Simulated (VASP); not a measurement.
Crystal: FeO.

```
Fe O
1.0
     1.51882    0.87689    2.51958
    -1.51882    0.87689    2.51958
     0.00000   -1.75378    2.51958
Fe O
1 1
Direct
  0.00000 0.00000 0.00000
  0.50000 0.50000 0.50000
```

Base run:

| Property | Result |
| --- | --- |
| Program | VASP 6.6.1 |
| Functional | PBEsol |
| Potentials or basis | VASP PAW PBE potentials, release 64 (Fe, O) |
| Cutoff | 600 eV |
| k mesh | 8 × 8 × 8 |
| Occupations | methfessel-paxton, width 0.1 eV |
| Spin | collinear spin, ferromagnetic start |
| Starting moments | [3.87, 0.43] μB |
| Fixed moment | 4.2 μB |

Its results: pressure -4.9 GPa; site moments Fe +3.71; O +0.36 μB.

Question: After a change of settings the same cell gave: pressure -31.5 GPa; site moments Fe +1.40; O -0.01 μB. Which change was it?
A. fixed moment from 4.2 μB to 1.4 μB; moments at the start from [3.87, 0.43] to [1.47, -0.02]
B. fixed moment from 4.2 μB to 3.5 μB; moments at the start from [3.87, 0.43] to [3.41, 0.21]
C. fixed moment from 4.2 μB to 2.8 μB; moments at the start from [3.87, 0.43] to [2.82, 0.07]
D. fixed moment from 4.2 μB to 2.1 μB; moments at the start from [3.87, 0.43] to [2.17, 0.0]

Answer: A.

Caveats: the cell stands under tension; the PAW data sets were made with another functional, which shifts forces and pressure a little; the total moment is fixed, so each spin has its own Fermi level and the state may be an excited one; a cell with one magnetic atom can't hold antiferromagnetic order, which such compounds often take.

Time and hardware: 6 timed runs behind this (PBEsol single point; inputs of 2 atoms) took 74 s to 2.3 min of wall time each (median 77 s), on one MPI rank of Intel Xeon Platinum 8275CL (Skylake/Cascade Lake). Launch command: `mpirun -np 1 vasp_std > vasp.out`. The hosts were shared with other jobs, which can slow a run.
